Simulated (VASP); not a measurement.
# Cu (Fm-3m) in VASP: single point with PBE

Aim: the single point of Cu with PBE.

Program: VASP 6.6.1. These are calculated values, not measurements. Logs are shortened: lines on timing, memory, paths and dates and some standing lists are left out, and cuts for length are marked.

## Step 1: The cell of the first run

Symmetry: Fm-3m, No. 225, cubic system. Conventional cell: a = 3.615 Å, b = 3.615 Å, c = 3.615 Å, α = 90.00°, β = 90.00°, γ = 90.00°. Cu (site symmetry m-3m) has 12 Cu at 2.56 Å within 3.4 Å.

## Step 2: Single point, PBE

Contents of INCAR:

```
SYSTEM = Cu
PREC = Accurate
ENCUT = 600
EDIFF = 1E-6
ISMEAR = -1
SIGMA = 0.1
LREAL = .FALSE.
LASPH = .TRUE.
NELM = 120
ALGO = Normal
ISIF = 2
LWAVE = .FALSE.
LCHARG = .FALSE.
GGA = PE
NBANDS = 12
GGA_COMPAT = .FALSE.
```

Contents of KPOINTS:

```
regular mesh
0
G
  10 10 10
  0 0 0
```

Contents of POSCAR:

```
Cu
1.0
    0.0000000000      1.8075000000      1.8075000000
    1.8075000000      0.0000000000      1.8075000000
    1.8075000000      1.8075000000      0.0000000000
Cu
1
Direct
    0.0000000000      0.0000000000      0.0000000000
```

Potentials or basis: VASP PAW PBE potentials, release 64 (Cu).

On the command line:

```sh
$ cat potpaw_PBE.64/Cu/POTCAR > POTCAR
$ mpirun -np 1 vasp_std > vasp.out
```

OUTCAR:

```text
SYSTEM = Cu
   PREC = Accurate
   ENCUT = 600
   EDIFF = 1E-6
   ISMEAR = -1
   LREAL = .FALSE.
   LASPH = .TRUE.
   NELM = 120
   ISIF = 2
   GGA = PE

 ion  position               nearest neighbor table
   1  0.000  0.000  0.000-

  LATTYP: Found a face centered cubic cell.
 ALAT       =     3.6150000000

  Lattice vectors:

 A1 = (   0.0000000000,   1.8075000000,   1.8075000000)
 A2 = (   1.8075000000,   0.0000000000,   1.8075000000)
 A3 = (   1.8075000000,   1.8075000000,   0.0000000000)

Analysis of symmetry for initial positions (statically):
=====================================================================
 Subroutine PRICEL returns:
 Original cell was already a primitive cell.

 Routine SETGRP: Setting up the symmetry group for a
 face centered cubic supercell.

 Subroutine GETGRP returns: Found 48 space group operations
 (whereof 48 operations were pure point group operations)
 out of a pool of 48 trial point group operations.

The static configuration has the point symmetry O_h .

Analysis of symmetry for dynamics (positions and initial velocities):
=====================================================================
 Subroutine PRICEL returns:
 Original cell was already a primitive cell.

 Routine SETGRP: Setting up the symmetry group for a
 face centered cubic supercell.

 Subroutine GETGRP returns: Found 48 space group operations
 (whereof 48 operations were pure point group operations)
 out of a pool of 48 trial point group operations.

The dynamic configuration has the point symmetry O_h .

 Subroutine INISYM returns: Found 48 space group operations
 (whereof 48 operations are pure point group operations),
 and found     1 'primitive' translations

----------------------------------------------------------------------------------------

                                     Primitive cell

  volume of cell :      11.8104

  direct lattice vectors                    reciprocal lattice vectors
     0.000000000  1.807500000  1.807500000    -0.276625173  0.276625173  0.276625173
     1.807500000  0.000000000  1.807500000     0.276625173 -0.276625173  0.276625173
     1.807500000  1.807500000  0.000000000     0.276625173  0.276625173 -0.276625173

  length of vectors
     2.556191014  2.556191014  2.556191014     0.479128854  0.479128854  0.479128854

  position of ions in fractional coordinates (direct lattice)
     0.000000000  0.000000000  0.000000000
[... 81 lines left out ...]
   NFREE  =      0    steps in history (QN), initial steepest desc. (CG)
   ISIF   =      2    stress and relaxation
   ISYM   =      2    0-nonsym 1-usesym 2-fastsym
   POTIM  = 0.5000    time-step for ionic-motion
   TEBEG  =    0.0;   TEEND  =   0.0 temperature during run
   PSTRESS=    0.0 pullay stress
   NELECT =      11.0000    total number of electrons
   NUPDOWN=      -1.0000    fix difference up-down
   EMIN   =  10.00;   EMAX   =-10.00  energy-range for DOS
   EFERMI =   0.00;   METHOD = LEGACY
   ISMEAR =    -1;   SIGMA  =   0.10  broadening in eV -4-tet -1-fermi 0-gaus
   EFERMI_NEDOS =   21; number of points for ismear=-14 and -15
   IALGO  =     38    algorithm
   IMIX   =      4    mixing-type and parameters
     AMIX     =   0.40;   BMIX     =  1.00
     AMIX_MAG =   1.60;   BMIX_MAG =  1.00
  volume/ion in A,a.u.               =      11.81        79.70
  Fermi-wavevector in a.u.,A,eV,Ry     =   1.598763  3.021224 34.777078  2.556043
  Thomas-Fermi vector in A             =   2.696162
   LORBIT       =      0    0 simple, 1 ext, 2 COOP (PROOUT), +10 PAW based schemes
   GGA     = PE    functional components
   LHFCALC =     F    Hartree Fock is set to
   AEXX    =    0.0000 exact exchange contribution
   IVDW    =     0    specifies the selected vdW correction
   LEPSILON=     F    determine dielectric tensor
   LRPA    =     F    only Hartree local field effects (RPA)
 non-spin polarized calculation
  energy-cutoff  :      600.00
  volume of cell :       11.81
 maximum number of plane-waves:       411
   NGX = 11   NGY = 11   NGZ = 11

 number of electron      11.0000001 magnetization

 Free energy of the ion-electron system (eV)
  ---------------------------------------------------
  ext. energy  EPLUGINS =         0.00000000
  ---------------------------------------------------
  free energy    TOTEN  =        -3.72059006 eV

  energy without entropy =       -3.70457985  energy(sigma->0) =       -3.71258496

 E-fermi :   7.5136     XC(G=0): -12.7274

 val. band max:        7.4644389372   @ k =   0.5000   0.1000   0.0000
 cond. band min:       7.6815665893   @ k =   0.5000   0.3000   0.1000
 fundamental gap:      0.2171276520
 Fermi energy:         7.5136165479

 k-point     1 :       0.0000    0.0000    0.0000
  band No.  band energies     occupation
      1      -1.7665      2.00000
      2       4.5489      2.00000
      3       4.5489      2.00000
      4       4.5489      2.00000
      5       5.3705      2.00000
      6       5.3705      2.00000
      7      30.1793      0.00000
      8      32.8231      0.00000
      9      32.8231      0.00000
     10      32.8231      0.00000
     11      35.3130      0.00000
     12      35.3130      0.00000
[... 331 lines left out ...]
 k-point    24 :       0.4000    0.3000    0.0000
  band No.  band energies     occupation
      1       2.5870      2.00000
      2       3.4837      2.00000
      3       5.0784      2.00000
      4       5.5084      2.00000
      5       5.9062      2.00000
      6       6.5253      1.99990
      7      19.7141      0.00000
      8      20.5358      0.00000
      9      22.5233      0.00000
     10      26.6068      0.00000
     11      30.2925      0.00000
     12      45.1887      0.00000

 [... further k-points ...]

------------------------ aborting loop because EDIFF is reached ----------------------------------------

  FORCE on cell =-STRESS in cart. coord.  units (eV):
  Direction    XX          YY          ZZ          XY          YZ          ZX
  --------------------------------------------------------------------------------------
  -------------------------------------------------------------------------------------
  Total        0.1840565      0.1840565      0.1840565      0.0000000      0.0000000     -0.0000000
  in kB       24.9687484     24.9687484     24.9687484      0.0000000      0.0000000     -0.0000000
  external PRESSURE =      24.9687484 kB  Pullay stress =       0.0000000 kB

 VOLUME and BASIS-vectors are now :
 -----------------------------------------------------------------------------
  energy-cutoff  :      600.00
  volume of cell :       11.81
      direct lattice vectors                 reciprocal lattice vectors
     0.000000000  1.807500000  1.807500000    -0.276625173  0.276625173  0.276625173
     1.807500000  0.000000000  1.807500000     0.276625173 -0.276625173  0.276625173
     1.807500000  1.807500000  0.000000000     0.276625173  0.276625173 -0.276625173

 POSITION                                       TOTAL-FORCE (eV/Angst)
 -----------------------------------------------------------------------------------
      0.00000      0.00000      0.00000         0.000000     -0.000000      0.000000
 -----------------------------------------------------------------------------------
    total drift:                                0.000000      0.000000      0.000000

  FREE ENERGIE OF THE ION-ELECTRON SYSTEM (eV)
  ---------------------------------------------------
  free  energy   TOTEN  =        -3.7205900572 eV

  energy  without entropy=       -3.7045798536  energy(sigma->0) =       -3.71258496
```

Run time: 12 s. Hardware: 1 thread of Intel Xeon 8481C, shared host; peak memory 0.12 GiB.

What came out:

```yaml
Free_energy: -3.7206 eV
Pressure: 2.5 GPa
Band_gap_on_the_k_mesh: zero (an odd number of electrons rules out a gap without spin polarisation)
```

The gap in the log of VASP goes by the Fermi energy; the results here count the filled bands.